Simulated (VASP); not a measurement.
# Be2ZnI4 (P1) in VASP: single point with BLYP

Aim: the single point of Be2ZnI4 with BLYP.

Everything below comes from runs of VASP 6.6.1. Logs are shortened: lines on timing, memory, paths and dates and some standing lists are left out, and cuts for length are marked.

### 1 The cell of the first run

The typed cell holds 7 atoms: a = 6.081 Å, b = 6.018 Å, c = 7.164 Å, α = 66.31°, β = 117.20°, γ = 88.38°.

### 2 Single point, BLYP

Input file INCAR:

```
SYSTEM = Be2ZnI4
  PREC = Accurate
  ENCUT = 520
  EDIFF = 1E-6
  ISMEAR = -1
  SIGMA = 0.1
  LREAL = .FALSE.
  LASPH = .TRUE.
  NELM = 120
  ALGO = Normal
  ISIF = 2
  LWAVE = .FALSE.
  LCHARG = .FALSE.
  GGA = B5
  ALDAX = 1.0
  AGGAX = 1.0
  AGGAC = 1.0
  ALDAC = 0.0
  NBANDS = 31
  NELECT = 43.0
  GGA_COMPAT = .FALSE.
```

Input file KPOINTS:

```
Automatic mesh
0
Gamma
  4 4 3
  0 0.5 0
```

Input file POSCAR:

```
Be2ZnI4
1.0
    0.0854890000     -0.1711930000      6.0779410000
    6.0171890000     -0.0225530000      0.0853470000
    2.9446710000      5.7166540000     -3.1567960000
I Be Zn
4 2 1
Direct
    0.1107820000      0.1048630000      0.2518930000
    0.8786430000      0.8798770000      0.7663950000
    0.4118650000      0.3369270000      0.7685350000
    0.6423270000      0.6674520000      0.2522570000
    0.2491760000      0.0346840000      0.9791610000
    0.7097260000      0.9791810000      0.9846790000
    0.3510020000      0.9050650000      0.7189230000
```

Potentials or basis: VASP PAW PBE potentials, release 64 (I, Be, Zn).

Started as:

```sh
$ cat potpaw_PBE.64/I/POTCAR potpaw_PBE.64/Be/POTCAR potpaw_PBE.64/Zn/POTCAR > POTCAR
$ mpirun -np 1 vasp_std > vasp.out
```

OUTCAR:

```text
SYSTEM = Be2ZnI4
   PREC = Accurate
   ENCUT = 520
   EDIFF = 1E-6
   ISMEAR = -1
   LREAL = .FALSE.
   LASPH = .TRUE.
   NELM = 120
   ISIF = 2
   GGA = B5
   NELECT = 43.0

 ion  position               nearest neighbor table
   1  0.111  0.105  0.252-   5 2.62   7 2.64   6 2.68
   2  0.879  0.880  0.766-   6 2.46   5 2.53   7 3.04   7 3.06
   3  0.412  0.337  0.769-   6 2.20   5 2.41   7 2.77   7 3.28
   4  0.642  0.667  0.252-   6 2.29   5 2.53   7 3.01
   5  0.249  0.035  0.979-   3 2.41   4 2.53   2 2.53   7 2.58   1 2.62
   6  0.710  0.979  0.985-   3 2.20   4 2.29   7 2.35   2 2.46   1 2.68
   7  0.351  0.905  0.719-   6 2.35   5 2.58   1 2.64   3 2.77   4 3.01   2 3.04   2 3.06   3 3.28

  LATTYP: Found a triclinic cell.
 ALAT       =     6.9258120425
 B/A-ratio  =     1.6300344200
 C/A-ratio  =     0.8688997722
 COS(alpha) =     0.0079010492
 COS(beta)  =     0.4284489007
 COS(gamma) =     0.7935962525

  Lattice vectors:

 A1 = (  -2.9870290000,   5.5680140000,   2.8357980000)
 A2 = (  -0.0423580000,  11.2846680000,  -0.3209980000)
 A3 = (  -6.0171890000,   0.0225530000,  -0.0853470000)

Analysis of symmetry for initial positions (statically):
=====================================================================
 Subroutine PRICEL returns:
 Original cell was already a primitive cell.

 Routine SETGRP: Setting up the symmetry group for a
 triclinic supercell.

 Subroutine GETGRP returns: Found  1 space group operations
 (whereof  1 operations were pure point group operations)
 out of a pool of  2 trial point group operations.

The static configuration has the point symmetry C_1 .

Analysis of symmetry for dynamics (positions and initial velocities):
=====================================================================
 Subroutine PRICEL returns:
 Original cell was already a primitive cell.

 Routine SETGRP: Setting up the symmetry group for a
 triclinic supercell.

 Subroutine GETGRP returns: Found  1 space group operations
 (whereof  1 operations were pure point group operations)
 out of a pool of  2 trial point group operations.

The dynamic configuration has the point symmetry C_1 .

 Subroutine INISYM returns: Found  1 space group operations
 (whereof  1 operations are pure point group operations),
 and found     1 'primitive' translations

----------------------------------------------------------------------------------------

                                     Primitive cell

  volume of cell :     206.1433

  direct lattice vectors                    reciprocal lattice vectors
     0.085489000 -0.171193000  6.077941000    -0.002021429  0.093363956  0.167187550
     6.017189000 -0.022553000  0.085347000     0.165928551 -0.088129981 -0.004816154
     2.944671000  5.716654000 -3.156796000     0.000594077  0.177375727  0.004987659

  length of vectors
     6.080952410  6.017836506  7.163559258     0.191500891  0.187942472  0.177446832

  position of ions in fractional coordinates (direct lattice)
     0.110782000  0.104863000  0.251893000
     0.878643000  0.879877000  0.766395000
     0.411865000  0.336927000  0.768535000
     0.642327000  0.667452000  0.252257000
     0.249176000  0.034684000  0.979161000
     0.709726000  0.979181000  0.984679000
     0.351002000  0.905065000  0.718923000

  ion indices of the primitive-cell ions
   primitive index   ion index
                 1           1
                 2           2
                 3           3
                 4           4
                 5           5
                 6           6
                 7           7

----------------------------------------------------------------------------------------

 KPOINTS: Automatic mesh

Automatic generation of k-mesh.
 Grid dimensions read from file:
 generate k-points for:    4    4    3

 Generating k-lattice:

  Cartesian coordinates                     Fractional coordinates (reciprocal lattice)
    -0.000505357  0.023340989  0.041796888     0.250000000  0.000000000  0.000000000
     0.041482138 -0.022032495 -0.001204039     0.000000000  0.250000000 -0.000000000
     0.000198026  0.059125242  0.001662553     0.000000000 -0.000000000  0.333333333

  Length of vectors
     0.047875223  0.046985618  0.059148944

  Shift w.r.t. Gamma in fractional coordinates (k-lattice)
     0.000000000  0.500000000  0.000000000

 Subroutine IBZKPT returns following result:
 ===========================================

 Found     24 irreducible k-points:

 Following reciprocal coordinates:
            Coordinates               Weight
 -0.000000  0.125000 -0.000000      2.000000
  0.250000  0.125000  0.000000      2.000000
  0.500000  0.125000  0.000000      2.000000
 -0.250000  0.125000  0.000000      2.000000
 -0.000000  0.375000  0.000000      2.000000
  0.250000  0.375000  0.000000      2.000000
[... 16 lines left out ...]
  0.500000 -0.125000  0.333333      2.000000
 -0.250000 -0.125000  0.333333      2.000000
   k-points           NKPTS =     24   k-points in BZ     NKDIM =     24   number of bands    NBANDS=     31
   number of dos      NEDOS =    301   number of ions     NIONS =      7
   total plane-waves  NPLWV = 124416
   dimension x,y,z NGX =    48 NGY =   48 NGZ =   54
   dimension x,y,z NGXF=    96 NGYF=   96 NGZF=  108
   ions per type =               4   2   1
   NGX,Y,Z   is equivalent  to a cutoff of  13.12, 13.26, 12.53 a.u.
   NGXF,Y,Z  is equivalent  to a cutoff of  26.25, 26.52, 25.06 a.u.
 SYSTEM =  Be2ZnI4
   PREC   = accura    normal or accurate (medium, high low for compatibility)
   ISTART =      0    job   : 0-new  1-cont  2-samecut
   ICHARG =      2    charge: 1-file 2-atom 10-const
   ISPIN  =      1    spin polarized calculation?
   LNONCOLLINEAR =      F non collinear calculations
   LSORBIT =      F    spin-orbit coupling
   LASPH  =      T    aspherical Exc in radial PAW
   ENCUT  =  520.0 eV  38.22 Ry    6.18 a.u.  11.31 11.19 13.32*2*pi/ulx,y,z
   NELM   =    120;   NELMIN=  2; NELMDL= -5     # of ELM steps
   EDIFF  = 0.1E-05   stopping-criterion for ELM
   LREAL  =      F    real-space projection
   EDIFFG = 0.1E-04   stopping-criterion for IOM
   NSW    =      0    number of steps for IOM
   IBRION =     -1    ionic relax: 0-MD 1-quasi-New 2-CG
   NFREE  =      0    steps in history (QN), initial steepest desc. (CG)
   ISIF   =      2    stress and relaxation
   ISYM   =      2    0-nonsym 1-usesym 2-fastsym
   POTIM  = 0.5000    time-step for ionic-motion
   TEBEG  =    0.0;   TEEND  =   0.0 temperature during run
   PSTRESS=    0.0 pullay stress
   NELECT =      43.0000    total number of electrons
   NUPDOWN=      -1.0000    fix difference up-down
   EMIN   =  10.00;   EMAX   =-10.00  energy-range for DOS
   EFERMI =   0.00;   METHOD = LEGACY
   ISMEAR =    -1;   SIGMA  =   0.10  broadening in eV -4-tet -1-fermi 0-gaus
   EFERMI_NEDOS =   21; number of points for ismear=-14 and -15
   IALGO  =     38    algorithm
   IMIX   =      4    mixing-type and parameters
     AMIX     =   0.40;   BMIX     =  1.00
     AMIX_MAG =   1.60;   BMIX_MAG =  1.00
  volume/ion in A,a.u.               =      29.45       198.73
  Fermi-wavevector in a.u.,A,eV,Ry     =   0.970900  1.834735 12.825491  0.942647
  Thomas-Fermi vector in A             =   2.101073
   LORBIT       =      0    0 simple, 1 ext, 2 COOP (PROOUT), +10 PAW based schemes
   GGA     = B5    functional components
   LHFCALC =     F    Hartree Fock is set to
   AEXX    =    0.0000 exact exchange contribution
   IVDW    =     0    specifies the selected vdW correction
   LEPSILON=     F    determine dielectric tensor
   LRPA    =     F    only Hartree local field effects (RPA)
 non-spin polarized calculation
  energy-cutoff  :      520.00
  volume of cell :      206.14
 maximum number of plane-waves:      5562
 NGX is ok and might be reduce to    48
   NGX = 23   NGY = 23   NGZ = 27

 number of electron      42.9999993 magnetization

 Free energy of the ion-electron system (eV)
  ---------------------------------------------------
  ext. energy  EPLUGINS =         0.00000000
  ---------------------------------------------------
  free energy    TOTEN  =       -16.53996641 eV

  energy without entropy =      -16.48291060  energy(sigma->0) =      -16.51143851

 E-fermi :   4.4622     XC(G=0):  -7.7576

 val. band max:        4.3088362243   @ k =  -0.0000  -0.3750   0.3333
 cond. band min:       4.5235547684   @ k =  -0.0000   0.3750   0.0000
 fundamental gap:      0.2147185440
 Fermi energy:         4.4621586321

 k-point     1 :      -0.0000    0.1250   -0.0000
  band No.  band energies     occupation
      1     -10.2243      2.00000
      2      -9.2337      2.00000
      3      -8.8426      2.00000
      4      -8.6666      2.00000
      5      -3.4321      2.00000
      6      -3.3508      2.00000
[... 23 lines left out ...]
     30       9.2374      0.00000
     31       9.7835      0.00000

 k-point     2 :       0.2500    0.1250    0.0000
  band No.  band energies     occupation
      1     -10.1607      2.00000
      2      -9.2294      2.00000
      3      -8.8874      2.00000
      4      -8.7142      2.00000
      5      -3.4435      2.00000
      6      -3.3544      2.00000
[... 23 lines left out ...]
     30       9.2684      0.00000
     31       9.7884      0.00000

 k-point     3 :       0.5000    0.1250    0.0000
  band No.  band energies     occupation
      1     -10.0528      2.00000
      2      -9.2129      2.00000
      3      -8.9892      2.00000
      4      -8.7898      2.00000
      5      -3.4333      2.00000
      6      -3.3602      2.00000
[... 703 lines left out ...]
     30       9.5883      0.00000
     31       9.7035      0.00000

 k-point    24 :      -0.2500   -0.1250    0.3333
  band No.  band energies     occupation
      1     -10.1261      2.00000
      2      -9.2293      2.00000
      3      -8.9417      2.00000
      4      -8.7234      2.00000
      5      -3.4162      2.00000
      6      -3.3698      2.00000
[... 23 lines left out ...]
     30       9.2926      0.00000
     31       9.9054      0.00000

------------------------ aborting loop because EDIFF is reached ----------------------------------------

  FORCE on cell =-STRESS in cart. coord.  units (eV):
  Direction    XX          YY          ZZ          XY          YZ          ZX
  --------------------------------------------------------------------------------------
  -------------------------------------------------------------------------------------
  Total       -1.0927326     -0.2335939     -2.7916420     -1.0167925      1.5640306     -0.5174572
  in kB       -8.4928842     -1.8155276    -21.6970662     -7.9026656     12.1558841     -4.0217558
  external PRESSURE =     -10.6684927 kB  Pullay stress =       0.0000000 kB

 VOLUME and BASIS-vectors are now :
 -----------------------------------------------------------------------------
  energy-cutoff  :      520.00
  volume of cell :      206.14
      direct lattice vectors                 reciprocal lattice vectors
     0.085489000 -0.171193000  6.077941000    -0.002021429  0.093363956  0.167187550
     6.017189000 -0.022553000  0.085347000     0.165928551 -0.088129981 -0.004816154
     2.944671000  5.716654000 -3.156796000     0.000594077  0.177375727  0.004987659

 POSITION                                       TOTAL-FORCE (eV/Angst)
 -----------------------------------------------------------------------------------
      1.38219      1.41866     -0.11290        -0.109924     -1.260558      0.475377
      7.62628      4.21095      2.99608         0.134854      0.019808      0.443747
      4.32565      4.31534      0.10594         2.128492     -1.101237     -1.173814
      4.81391      1.31705      3.16467        -0.333224      0.768732     -0.616803
      3.11331      5.55409     -1.57357        -0.199234      0.862057     -0.520717
      8.85215      5.48549      1.28881        -0.348799      1.162611      1.611173
      7.59295      4.02933     -0.05888        -1.272165     -0.451414     -0.218963
 -----------------------------------------------------------------------------------
    total drift:                               -0.000259      0.000182      0.000358

  FREE ENERGIE OF THE ION-ELECTRON SYSTEM (eV)
  ---------------------------------------------------
  free  energy   TOTEN  =       -16.5399664132 eV

  energy  without entropy=      -16.4829105982  energy(sigma->0) =      -16.51143851
```

Wall time 6.6 min (1 thread of Intel Xeon (Emerald Rapids), shared host); peak memory 0.43 GiB.

What came out:

- Free energy: -16.5400 eV
- Largest force: 2.669 eV/Å

Forces in eV/Å, atoms in the order of the input:
```
I   -0.110 -1.261  0.475
I    0.135  0.020  0.444
I    2.128 -1.101 -1.174
I   -0.333  0.769 -0.617
Be  -0.199  0.862 -0.521
Be  -0.349  1.163  1.611
Zn  -1.272 -0.451 -0.219
```

Levels at points of the mesh, in eV from the Fermi level:
```csv
k point,band 17,band 18,band 19,band 20,band 21,band 22,band 23,band 24,band 25,band 26
"(0.00, 0.12, 0.00)",-3.52,-2.80,-2.51,-2.20,-1.95,-0.60,2.36,2.65,3.16,3.63
```

Caveat: the cell carries a net charge on a neutralising background, which shifts energy and pressure; the cell is charged against a uniform background, so pressure and absolute levels hang on convention; the PAW data sets were made with another functional, which shifts forces and pressure a little; spin-orbit coupling is left out, which moves the levels of the heavy elements; an odd number of electrons without spin polarisation forces a metal; a magnetic or distorted state may lie lower.
